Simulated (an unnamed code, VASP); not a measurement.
## TaCuN2 in VASP and in the unnamed code

```
Ta Cu N
1.0
     1.56800    0.90529    5.81267
    -1.56800    0.90529    5.81267
     0.00000   -1.81057    5.81267
Ta Cu N
1 1 2
Cartesian
  0.0000 0.0000 8.7190
  0.0000 0.0000 0.0000
  0.0000 0.0000 2.0751
  0.0000 0.0000 15.3629
```

Alike in both runs: task single point; functional LDA; k mesh 7 × 7 × 7; occupations gaussian, width 0.05 eV; collinear spin; Hubbard terms Ta d U = 2.0 eV, J = 0.5 eV, Cu d U = 2.0 eV, J = 0.5 eV.

|  | VASP | unnamed code |
| --- | --- | --- |
| version | VASP 6.6.1 | unnamed code |
| potentials or method | VASP PAW LDA potentials, release 64 (Ta_sv_GW, Cu_sv_GW, N) | scalar-relativistic, plane waves, PAW |
| plane-wave cutoff (eV) | 820 | 420 |
| valence electrons in the cell | 42 | 42 |

```tsv
	VASP	unnamed code	unnamed code less VASP
gap on the k mesh at the Fermi level (eV)	1.11	1.10	-0.007
least direct gap on the mesh (eV)	1.65	1.77	+0.120
pressure (GPa)	16.0	13.8	-2.17
traceless stress, the component that is largest in VASP (GPa)	-16.76	-14.96	+1.797
rms of the force components (eV/Å)	2.668	2.547	-0.1208
```

LDA's correlation is that of Perdew and Zunger in VASP and of Perdew and Wang (1992) in the unnamed code. The programs project onto different local orbitals, so the same U acts differently, and such runs can settle in different states. Atom by atom the forces differ by 0.121 eV/Å (rms over components). The unnamed code's warnings: seeded moment not kept, specified occupation not kept, symmetry narrowed by occupation matrices.

Spin-orbit coupling is off throughout.

Run times:

|  | VASP | unnamed code |
| --- | --- | --- |
| wall time | not given | 24 s |
| run on | 1 core | 2 threads |
| processor | Intel Xeon Platinum 8259CL (Skylake/Cascade Lake) | Arm Neoverse V1 |
| launch command | `mpirun -np 1 vasp_std > vasp.out` | `dft run input.yaml --threads 2 --pin off --max-ram 3072MiB --backend cpu --events-out ev --progress --plain --runs-dir out` |

Each time is that of a single run on a shared host, so it is rough. A time includes anything else that the run computed. The unnamed code was a development build.
